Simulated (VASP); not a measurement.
# WS2 (P6_3/mmc) in VASP: single point with PBE

Aim: the single point of WS2 with PBE.

Program: VASP 6.6.1. These are calculated values, not measurements. Logs are shortened: lines on timing, memory, paths and dates and some standing lists are left out, and cuts for length are marked.

## 1. The cell of the first run

Symmetry: P6_3/mmc, No. 194, hexagonal system. Conventional cell: a = 3.188 Å, b = 3.188 Å, c = 14.871 Å, α = 90.00°, β = 90.00°, γ = 120.00°. W (site symmetry -6m2) has 6 S at 2.42 Å and 6 W at 3.19 Å within 3.2 Å. Within 3.2 Å of S (site symmetry 3m) lie 3 W at 2.42 Å and 7 S at 3.14 to 3.19 Å.

## 2. Single point, PBE

INCAR reads:

```
SYSTEM = WS2
ALGO = Normal
EDIFF = 1E-6
ENCUT = 500
GGA = PE
GGA_COMPAT = .False.
ISIF = 2
ISMEAR = 1
LASPH = .True.
LCHARG = .False.
LREAL = .False.
LWAVE = .False.
NBANDS = 35
NELM = 120
PREC = Accurate
SIGMA = 0.02
```

KPOINTS reads:

```
k-points
0
Gamma
  12 12 2
  0 0 0
```

POSCAR reads:

```
WS2
1.0
    3.1877751651      0.0000000029      0.0000000000
   -1.5938875851      2.7606942731      0.0000000000
    0.0000000000      0.0000000000     14.8712976122
W S
2 4
Direct
    0.3333333333      0.6666666667      0.2500000000
    0.6666666667      0.3333333333      0.7500000000
    0.3333333333      0.6666666667      0.6443542450
    0.6666666667      0.3333333333      0.1443542450
    0.3333333333      0.6666666667      0.8556457550
    0.6666666667      0.3333333333      0.3556457550
```

Potentials or basis: VASP PAW PBE potentials, release 64 (W_sv, S).

Run with:

```
cat potpaw_PBE.64/W_sv/POTCAR potpaw_PBE.64/S/POTCAR > POTCAR
mpirun -np 1 vasp_std > vasp.out
```

OUTCAR:

```text
SYSTEM = WS2
   EDIFF = 1E-6
   ENCUT = 500
   GGA = PE
   ISIF = 2
   ISMEAR = 1
   LASPH = .True.
   LREAL = .False.
   NELM = 120
   PREC = Accurate

 ion  position               nearest neighbor table
   1  0.333  0.667  0.250-   4 2.42   6 2.42   4 2.42   6 2.42   4 2.42   6 2.42
   2  0.667  0.333  0.750-   3 2.42   5 2.42   3 2.42   5 2.42   3 2.42   5 2.42
   3  0.333  0.667  0.644-   2 2.42   2 2.42   2 2.42
   4  0.667  0.333  0.144-   1 2.42   1 2.42   1 2.42
   5  0.333  0.667  0.856-   2 2.42   2 2.42   2 2.42
   6  0.667  0.333  0.356-   1 2.42   1 2.42   1 2.42

  LATTYP: Found a hexagonal cell.
 ALAT       =     3.1877751651
 C/A-ratio  =     4.6651024122

  Lattice vectors:

 A1 = (   3.1877751651,   0.0000000029,   0.0000000000)
 A2 = (  -1.5938875851,   2.7606942731,   0.0000000000)
 A3 = (   0.0000000000,   0.0000000000,  14.8712976122)

Analysis of symmetry for initial positions (statically):
=====================================================================
 Subroutine PRICEL returns:
 Original cell was already a primitive cell.

 Routine SETGRP: Setting up the symmetry group for a
 hexagonal supercell.

 Subroutine GETGRP returns: Found 24 space group operations
 (whereof 12 operations were pure point group operations)
 out of a pool of 24 trial point group operations.

The static configuration has the point symmetry D_3d.
 The point group associated with its full space group is D_6h.

Analysis of symmetry for dynamics (positions and initial velocities):
=====================================================================
 Subroutine PRICEL returns:
 Original cell was already a primitive cell.

 Routine SETGRP: Setting up the symmetry group for a
 hexagonal supercell.

 Subroutine GETGRP returns: Found 24 space group operations
 (whereof 12 operations were pure point group operations)
 out of a pool of 24 trial point group operations.

The dynamic configuration has the point symmetry D_3d.
 The point group associated with its full space group is D_6h.

 Subroutine INISYM returns: Found 24 space group operations
 (whereof 12 operations are pure point group operations),
 and found     1 'primitive' translations

----------------------------------------------------------------------------------------

                                     Primitive cell

  volume of cell :     130.8744

  direct lattice vectors                    reciprocal lattice vectors
[... 100 lines left out ...]
   NFREE  =      0    steps in history (QN), initial steepest desc. (CG)
   ISIF   =      2    stress and relaxation
   ISYM   =      2    0-nonsym 1-usesym 2-fastsym
   POTIM  = 0.5000    time-step for ionic-motion
   TEBEG  =    0.0;   TEEND  =   0.0 temperature during run
   PSTRESS=    0.0 pullay stress
   NELECT =      52.0000    total number of electrons
   NUPDOWN=      -1.0000    fix difference up-down
   EMIN   =  10.00;   EMAX   =-10.00  energy-range for DOS
   EFERMI =   0.00;   METHOD = LEGACY
   ISMEAR =     1;   SIGMA  =   0.02  broadening in eV -4-tet -1-fermi 0-gaus
   EFERMI_NEDOS =   21; number of points for ismear=-14 and -15
   IALGO  =     38    algorithm
   IMIX   =      4    mixing-type and parameters
     AMIX     =   0.40;   BMIX     =  1.00
     AMIX_MAG =   1.60;   BMIX_MAG =  1.00
  volume/ion in A,a.u.               =      21.81       147.20
  Fermi-wavevector in a.u.,A,eV,Ry     =   1.203532  2.274346 19.707894  1.448489
  Thomas-Fermi vector in A             =   2.339283
   LORBIT       =      0    0 simple, 1 ext, 2 COOP (PROOUT), +10 PAW based schemes
   GGA     = PE    functional components
   LHFCALC =     F    Hartree Fock is set to
   AEXX    =    0.0000 exact exchange contribution
   IVDW    =     0    specifies the selected vdW correction
   LEPSILON=     F    determine dielectric tensor
   LRPA    =     F    only Hartree local field effects (RPA)
 non-spin polarized calculation
 Methfessel and Paxton  Order N= 1 SIGMA  =   0.02
  energy-cutoff  :      500.00
  volume of cell :      130.87
 maximum number of plane-waves:      3346
 NGX is ok and might be reduce to    24

 number of electron      52.0000004 magnetization

 Free energy of the ion-electron system (eV)
  ---------------------------------------------------
  ext. energy  EPLUGINS =         0.00000000
  ---------------------------------------------------
  free energy    TOTEN  =       -47.36330949 eV

  energy without entropy =      -47.36331352  energy(sigma->0) =      -47.36331083

 E-fermi :   4.6962     XC(G=0):  -9.4941

 val. band max:        4.6793912698   @ k =   0.0000   0.0000   0.0000
 cond. band min:       6.3212324685   @ k =   0.3333   0.3333   0.5000
 fundamental gap:      1.6418411987
 Fermi energy:         4.6962289143

 k-point     1 :       0.0000    0.0000    0.0000
  band No.  band energies     occupation
      1     -69.5333      2.00000
      2     -69.5333      2.00000
      3     -33.7613      2.00000
      4     -33.7613      2.00000
      5     -33.6174      2.00000
      6     -33.6174      2.00000
[... 901 lines left out ...]
     34       8.9467      0.00000
     35      11.1539      0.00000

 [... further k-points ...]

------------------------ aborting loop because EDIFF is reached ----------------------------------------

  FORCE on cell =-STRESS in cart. coord.  units (eV):
  Direction    XX          YY          ZZ          XY          YZ          ZX
  --------------------------------------------------------------------------------------
  -------------------------------------------------------------------------------------
  Total       -0.0355621     -0.0355621     -0.0394687      0.0000000      0.0000000      0.0000000
  in kB       -0.4353546     -0.4353546     -0.4831790      0.0000000      0.0000000      0.0000000
  external PRESSURE =      -0.4512961 kB  Pullay stress =       0.0000000 kB

 VOLUME and BASIS-vectors are now :
 -----------------------------------------------------------------------------
  energy-cutoff  :      500.00
  volume of cell :      130.87
      direct lattice vectors                 reciprocal lattice vectors
     3.187775165  0.000000003  0.000000000     0.313698410  0.181113862  0.000000000
    -1.593887585  2.760694273  0.000000000    -0.000000000  0.362227723  0.000000000
     0.000000000  0.000000000 14.871297612     0.000000000  0.000000000  0.067243628

 POSITION                                       TOTAL-FORCE (eV/Angst)
 -----------------------------------------------------------------------------------
     -0.00000      1.84046      3.71782         0.000000     -0.000000      0.000000
      1.59389      0.92023     11.15347        -0.000000      0.000000      0.000000
     -0.00000      1.84046      9.58238        -0.000000      0.000000     -0.002787
      1.59389      0.92023      2.14673         0.000000     -0.000000     -0.002787
     -0.00000      1.84046     12.72456        -0.000000      0.000000      0.002787
      1.59389      0.92023      5.28891         0.000000     -0.000000      0.002787
 -----------------------------------------------------------------------------------
    total drift:                                0.000000     -0.000000      0.000000

  FREE ENERGIE OF THE ION-ELECTRON SYSTEM (eV)
  ---------------------------------------------------
  free  energy   TOTEN  =       -47.3633094913 eV

  energy  without entropy=      -47.3633135176  energy(sigma->0) =      -47.36331083
```

stdout:

```text
POSCAR found type information on POSCAR W S
 POSCAR found :  2 types and       6 ions
 scaLAPACK will be used
 LDA part: xc-table for (Slater+PW92), standard interpolation
 POSCAR, INCAR and KPOINTS ok, starting setup
 FFT: planning ... GRIDC
 FFT: planning ... GRID_SOFT
 FFT: planning ... GRID
 WAVECAR not read
 entering main loop
```

It took 2.2 min on 1 thread of Intel Xeon (Emerald Rapids), shared host; peak memory 0.31 GiB.

Results:

| Property | Result |
| --- | --- |
| Free energy | -47.3633 eV |
| Pressure | 0.0 GPa |
| Band gap on the k mesh | 1.64 eV (least direct gap 1.80 eV) |

Forces in eV/Å, atoms in the order of the input:
```
W    0.000  0.000  0.000
W    0.000  0.000  0.000
S    0.000  0.000 -0.003
S    0.000  0.000 -0.003
S    0.000  0.000  0.003
S    0.000  0.000  0.003
```

Caveat: spin-orbit coupling is left out, which moves the levels of the heavy elements; this functional lacks dispersion, which binds layers or chains, so the pressure and a relaxed spacing across them are unreliable. A k mesh can miss the band edges.
